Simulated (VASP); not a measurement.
# BiAu (C2/m) in VASP: relaxation of cell and atoms with PBEsol

Aim: the relaxation of cell and atoms of BiAu with PBEsol.

All numbers are computed with VASP 6.6.1; they aren't measurements. Logs are shortened: lines on timing, memory, paths and dates and some standing lists are left out, and cuts for length are marked.

## Step 1: The cell of the first run

The structure is monoclinic, space group C2/m (No. 12). Conventional cell: a = 4.446 Å, b = 4.402 Å, c = 5.706 Å, α = 90.00°, β = 91.66°, γ = 90.00°. Bi (site symmetry 2/m) has 2 Au at 2.85 Å and 4 Bi at 3.13 Å within 3.8 Å. Within 3.8 Å of Au (site symmetry 2/m) lie 2 Bi at 2.85 Å and 4 Au at 3.13 Å.

## Step 2: Relaxation of cell and atoms, PBEsol

File INCAR:

```
  ALGO = Normal
  EDIFF = 1E-6
  EDIFFG = -0.005
  ENCUT = 600
  GGA = PS
  IBRION = 2
  ISIF = 3
  ISMEAR = 0
  LASPH = T
  LCHARG = F
  LREAL = F
  LWAVE = F
  NELM = 100
  NSW = 100
  PREC = Accurate
  SIGMA = 0.1
```

File KPOINTS:

```
k-points
0
Gamma
  14 14 8
```

File POSCAR:

```
BiAu
1.0
    2.2231616056     -2.2009520000      0.0000000000
    2.2231616056      2.2009520000      0.0000000000
   -0.1656758554      0.0000000000      5.7035559620
Bi Au
1 1
Direct
    0.0000000000      0.0000000000      0.5000000000
    0.0000000000      0.0000000000      0.0000000000
```

Potentials or basis: VASP PAW PBE potentials, release 64 (Bi_d, Au).

Run with:

```
$ cat potpaw_PBE.64/Bi_d/POTCAR potpaw_PBE.64/Au/POTCAR > POTCAR
$ mpirun -np 1 vasp_std > vasp.out
```

OUTCAR:

```text
EDIFF = 1E-6
   EDIFFG = -0.005
   ENCUT = 600
   GGA = PS
   IBRION = 2
   ISIF = 3
   ISMEAR = 0
   LASPH = T
   LREAL = F
   NELM = 100
   NSW = 100
   PREC = Accurate

 ion  position               nearest neighbor table
   1  0.000  0.000  0.500-   2 2.85   2 2.85
   2  0.000  0.000  0.000-   1 2.85   1 2.85

  LATTYP: Found a base centered monoclinic cell.
 ALAT       =     4.4463232112
 B/A-ratio  =     0.9900099005
 C/A-ratio  =     1.2832989067
 COS(beta)  =    -0.0290355708

  Lattice vectors:

 A1 = (   2.2231616056,  -2.2009520000,   0.0000000000)
 A2 = (   2.2231616056,   2.2009520000,   0.0000000000)
 A3 = (  -0.1656758554,   0.0000000000,   5.7035559620)

Analysis of symmetry for initial positions (statically):
=====================================================================
 Subroutine PRICEL returns:
 Original cell was already a primitive cell.

 Routine SETGRP: Setting up the symmetry group for a
 base centered monoclinic supercell.

 Subroutine GETGRP returns: Found  4 space group operations
 (whereof  4 operations were pure point group operations)
 out of a pool of  4 trial point group operations.

The static configuration has the point symmetry C_2h.

Analysis of symmetry for dynamics (positions and initial velocities):
=====================================================================
 Subroutine PRICEL returns:
 Original cell was already a primitive cell.

 Routine SETGRP: Setting up the symmetry group for a
 base centered monoclinic supercell.

 Subroutine GETGRP returns: Found  4 space group operations
 (whereof  4 operations were pure point group operations)
 out of a pool of  4 trial point group operations.

The dynamic configuration has the point symmetry C_2h.

 Subroutine INISYM returns: Found  4 space group operations
 (whereof  4 operations are pure point group operations),
 and found     1 'primitive' translations

----------------------------------------------------------------------------------------

                                     Primitive cell

  volume of cell :      55.8158

  direct lattice vectors                    reciprocal lattice vectors
     2.223161606 -2.200952000  0.000000000     0.224904928 -0.227174423  0.006532997
     2.223161606  2.200952000  0.000000000     0.224904928  0.227174423  0.006532997
    -0.165675855  0.000000000  5.703555962     0.000000000  0.000000000  0.175329217

  length of vectors
     3.128360150  3.128360150  5.705961716     0.319739151  0.319739151  0.175329217

  position of ions in fractional coordinates (direct lattice)
     0.000000000  0.000000000  0.500000000
     0.000000000  0.000000000  0.000000000

  ion indices of the primitive-cell ions
   primitive index   ion index
                 1           1
                 2           2

----------------------------------------------------------------------------------------

 KPOINTS: k-points

Automatic generation of k-mesh.
 Grid dimensions read from file:
 generate k-points for:   14   14    8

 Generating k-lattice:

  Cartesian coordinates                     Fractional coordinates (reciprocal lattice)
     0.016064638 -0.016226744  0.000466643     0.071428571  0.000000000  0.000000000
     0.016064638  0.016226744  0.000466643     0.000000000  0.071428571  0.000000000
     0.000000000  0.000000000  0.021916152     0.000000000  0.000000000  0.125000000

  Length of vectors
     0.022838511  0.022838511  0.021916152

  Shift w.r.t. Gamma in fractional coordinates (k-lattice)
     0.000000000  0.000000000  0.000000000

 Subroutine IBZKPT returns following result:
 ===========================================

 Found    429 irreducible k-points:

 Following reciprocal coordinates:
            Coordinates               Weight
  0.000000  0.000000  0.000000      1.000000
  0.071429 -0.000000 -0.000000      4.000000
  0.142857  0.000000 -0.000000      4.000000
  0.214286  0.000000  0.000000      4.000000
  0.285714  0.000000 -0.000000      4.000000
  0.357143  0.000000 -0.000000      4.000000
[... 16 lines left out ...]
  0.214286  0.142857 -0.000000      4.000000
  0.285714  0.142857 -0.000000      4.000000
 [... further k-points ...]
   k-points           NKPTS =    429   k-points in BZ     NKDIM =    429   number of bands    NBANDS=     17
   number of dos      NEDOS =    301   number of ions     NIONS =      2
   total plane-waves  NPLWV =  37632
   dimension x,y,z NGX =    28 NGY =   28 NGZ =   48
   dimension x,y,z NGXF=    56 NGYF=   56 NGZF=   96
   ions per type =               1   1
   NGX,Y,Z   is equivalent  to a cutoff of  14.88, 14.88, 13.99 a.u.
   NGXF,Y,Z  is equivalent  to a cutoff of  29.76, 29.76, 27.97 a.u.
 SYSTEM =  unknown system
   PREC   = accura    normal or accurate (medium, high low for compatibility)
   ISTART =      0    job   : 0-new  1-cont  2-samecut
   ICHARG =      2    charge: 1-file 2-atom 10-const
   ISPIN  =      1    spin polarized calculation?
   LNONCOLLINEAR =      F non collinear calculations
   LSORBIT =      F    spin-orbit coupling
   LASPH  =      T    aspherical Exc in radial PAW
   ENCUT  =  600.0 eV  44.10 Ry    6.64 a.u.   6.25  6.25 11.40*2*pi/ulx,y,z
   NELM   =    100;   NELMIN=  2; NELMDL= -5     # of ELM steps
   EDIFF  = 0.1E-05   stopping-criterion for ELM
   LREAL  =      F    real-space projection
   EDIFFG = -.5E-02   stopping-criterion for IOM
   NSW    =    100    number of steps for IOM
   IBRION =      2    ionic relax: 0-MD 1-quasi-New 2-CG
   NFREE  =      1    steps in history (QN), initial steepest desc. (CG)
   ISIF   =      3    stress and relaxation
   ISYM   =      2    0-nonsym 1-usesym 2-fastsym
   POTIM  = 0.5000    time-step for ionic-motion
   TEBEG  =    0.0;   TEEND  =   0.0 temperature during run
   PSTRESS=    0.0 pullay stress
   NELECT =      26.0000    total number of electrons
   NUPDOWN=      -1.0000    fix difference up-down
   EMIN   =  10.00;   EMAX   =-10.00  energy-range for DOS
   EFERMI =   0.00;   METHOD = LEGACY
   ISMEAR =     0;   SIGMA  =   0.10  broadening in eV -4-tet -1-fermi 0-gaus
   EFERMI_NEDOS =   21; number of points for ismear=-14 and -15
   IALGO  =     38    algorithm
   IMIX   =      4    mixing-type and parameters
     AMIX     =   0.40;   BMIX     =  1.00
     AMIX_MAG =   1.60;   BMIX_MAG =  1.00
  volume/ion in A,a.u.               =      27.91       188.33
  Fermi-wavevector in a.u.,A,eV,Ry     =   1.269054  2.398165 21.912164  1.610499
  Thomas-Fermi vector in A             =   2.402116
   LORBIT       =      0    0 simple, 1 ext, 2 COOP (PROOUT), +10 PAW based schemes
   GGA     = PS    functional components
   LHFCALC =     F    Hartree Fock is set to
   AEXX    =    0.0000 exact exchange contribution
   IVDW    =     0    specifies the selected vdW correction
   LEPSILON=     F    determine dielectric tensor
   LRPA    =     F    only Hartree local field effects (RPA)
 conjugate gradient relaxation of ions
 non-spin polarized calculation
 Gauss-broadening in eV      SIGMA  =   0.10
  energy-cutoff  :      600.00
  volume of cell :       55.82
 maximum number of plane-waves:      1880
 NGX is ok and might be reduce to    28
   NGX = 13   NGY = 13   NGZ = 23

--------------------------------------- Ionic step        1  -------------------------------------------

 number of electron      26.0000004 magnetization

 Free energy of the ion-electron system (eV)
  ---------------------------------------------------
  ext. energy  EPLUGINS =         0.00000000
  ---------------------------------------------------
  free energy    TOTEN  =        -7.64740869 eV

  energy without entropy =       -7.64281945  energy(sigma->0) =       -7.64511407

------------------------ aborting loop because EDIFF is reached ----------------------------------------

  FORCE on cell =-STRESS in cart. coord.  units (eV):
  Direction    XX          YY          ZZ          XY          YZ          ZX
  --------------------------------------------------------------------------------------
  -------------------------------------------------------------------------------------
  Total       -1.0452069     -0.9895360     -1.7000877      0.0000000      0.0000000      0.0292355
  in kB      -30.0023674    -28.4043503    -48.8005362      0.0000000      0.0000000      0.8391957
  external PRESSURE =     -35.7357513 kB  Pullay stress =       0.0000000 kB
[... 89 lines left out ...]
  FREE ENERGIE OF THE ION-ELECTRON SYSTEM (eV)
  ---------------------------------------------------
  free  energy   TOTEN  =        -7.6838564901 eV

  energy  without entropy=       -7.6798524994  energy(sigma->0) =       -7.68185449

[... ionic steps 4 to 11 ...]

--------------------------------------- Ionic step       12  -------------------------------------------

 number of electron      25.9999996 magnetization

------------------------ aborting loop because EDIFF is reached ----------------------------------------

  FORCE on cell =-STRESS in cart. coord.  units (eV):
  Direction    XX          YY          ZZ          XY          YZ          ZX
  --------------------------------------------------------------------------------------
  -------------------------------------------------------------------------------------
  Total       -0.0014062      0.0256365      0.0208544      0.0000000      0.0000000      0.0006417
  in kB       -0.0428394      0.7809944      0.6353112      0.0000000      0.0000000      0.0195494
  external PRESSURE =       0.4578221 kB  Pullay stress =       0.0000000 kB
[... 57 lines left out ...]
  energy  without entropy=       -7.6807900092  energy(sigma->0) =       -7.68294422

--------------------------------------- Ionic step       14  -------------------------------------------

 number of electron      25.9999996 magnetization

 Free energy of the ion-electron system (eV)
  ---------------------------------------------------
  ext. energy  EPLUGINS =         0.00000000
  ---------------------------------------------------
  free energy    TOTEN  =        -7.68511316 eV

  energy without entropy =       -7.68079765  energy(sigma->0) =       -7.68295540

 E-fermi :   6.9042     XC(G=0): -10.7442

 val. band max:        6.9033542110   @ k =   0.5000   0.2857   0.5000
 cond. band min:       6.9048129296   @ k =  -0.0714  -0.0714   0.2500
 fundamental gap:      0.0014587186
 Fermi energy:         6.9042486555

 k-point     1 :       0.0000    0.0000    0.0000
  band No.  band energies     occupation
      1     -16.3858      2.00000
      2     -16.1191      2.00000
      3     -15.8444      2.00000
      4     -15.8437      2.00000
      5     -15.8277      2.00000
      6      -6.6106      2.00000
[... 9 lines left out ...]
     16      16.2833      0.00000
     17      16.7765      0.00000
[... 443 lines left out ...]
      1     -16.1558      2.00000
      2     -15.9563      2.00000
      3     -15.9485      2.00000
      4     -15.9437      2.00000
      5     -15.8672      2.00000
      6      -5.1453      2.00000
[... 9 lines left out ...]
     16      13.8748      0.00000
     17      14.8714      0.00000

 [... further k-points ...]
[... 5 lines left out ...]
  --------------------------------------------------------------------------------------
  -------------------------------------------------------------------------------------
  Total        0.0046170      0.0091112      0.0059998      0.0000000      0.0000000      0.0021983
  in kB        0.1405689      0.2773958      0.1826680      0.0000000      0.0000000      0.0669301
  external PRESSURE =       0.2002109 kB  Pullay stress =       0.0000000 kB
[... 17 lines left out ...]
  FREE ENERGIE OF THE ION-ELECTRON SYSTEM (eV)
  ---------------------------------------------------
  free  energy   TOTEN  =        -7.6851131625 eV

  energy  without entropy=       -7.6807976457  energy(sigma->0) =       -7.68295540

 reached required accuracy - stopping structural energy minimisation
```

Wall time 27 min (1 thread of AMD EPYC 9R45 (Zen 5), shared host); peak memory 0.61 GiB.

Results:

- Free energy: -7.6851 eV
- Relaxed volume: 26.31 Å³/atom
- Relaxed cell: a = 3.067 Å, b = 3.067 Å, c = 5.597 Å, α = 91.16°, β = 91.16°, γ = 89.96°
- Space group after relaxing (to 0.05 Å): C2/m (No. 12)
- Energy gained by relaxing: 18.9 meV/atom
- Ionic steps: 14
- Pressure after relaxing: 0.0 GPa
- Band gap on the k mesh: zero (band 13 reaches 10.44 eV, above the bottom of band 14 at 5.30 eV)

Step by step:
| step | energy change (eV) | largest force (eV/Å) | pressure (GPa) | volume (Å³) |
| --- | --- | --- | --- | --- |
| 1 | 0.0000 | 0.0000 | -3.57 | 55.82 |
| 2 | -0.0150 | 0.0000 | 3.09 | 50.93 |
| 3 | -0.0364 | 0.0000 | -0.13 | 52.94 |
| 4 | -0.0375 | 0.0000 | -0.06 | 52.74 |
| 5 | -0.0376 | 0.0000 | -0.05 | 52.65 |
| 6 | -0.0376 | 0.0000 | -0.03 | 52.64 |
| 7 | -0.0376 | 0.0000 | -0.02 | 52.64 |
| 8 | -0.0377 | 0.0000 | 0.02 | 52.60 |
| 9 | -0.0377 | 0.0000 | 0.08 | 52.56 |
| 10 | -0.0377 | 0.0000 | 0.09 | 52.57 |
| 11 | -0.0377 | 0.0000 | 0.06 | 52.59 |
| 12 | -0.0377 | 0.0000 | 0.05 | 52.59 |
| 13 | -0.0377 | 0.0000 | 0.05 | 52.60 |
| 14 | -0.0377 | 0.0000 | 0.02 | 52.62 |

Final structure:
```cif
data_structure
_symmetry_space_group_name_H-M 'P 1'
_symmetry_Int_Tables_number 1
_cell_length_a 3.0670
_cell_length_b 3.0670
_cell_length_c 5.5967
_cell_angle_alpha 91.155
_cell_angle_beta 91.155
_cell_angle_gamma 89.959
_cell_volume 52.62
loop_
_atom_site_label
_atom_site_type_symbol
_atom_site_fract_x
_atom_site_fract_y
_atom_site_fract_z
_atom_site_occupancy
Bi1 Bi 0.00000 0.00000 0.50000 1
Au1 Au 0.00000 0.00000 0.00000 1
```

Caveat: the PAW data sets were made with another functional, which shifts forces and pressure a little; spin-orbit coupling is left out, which moves the levels of the heavy elements.
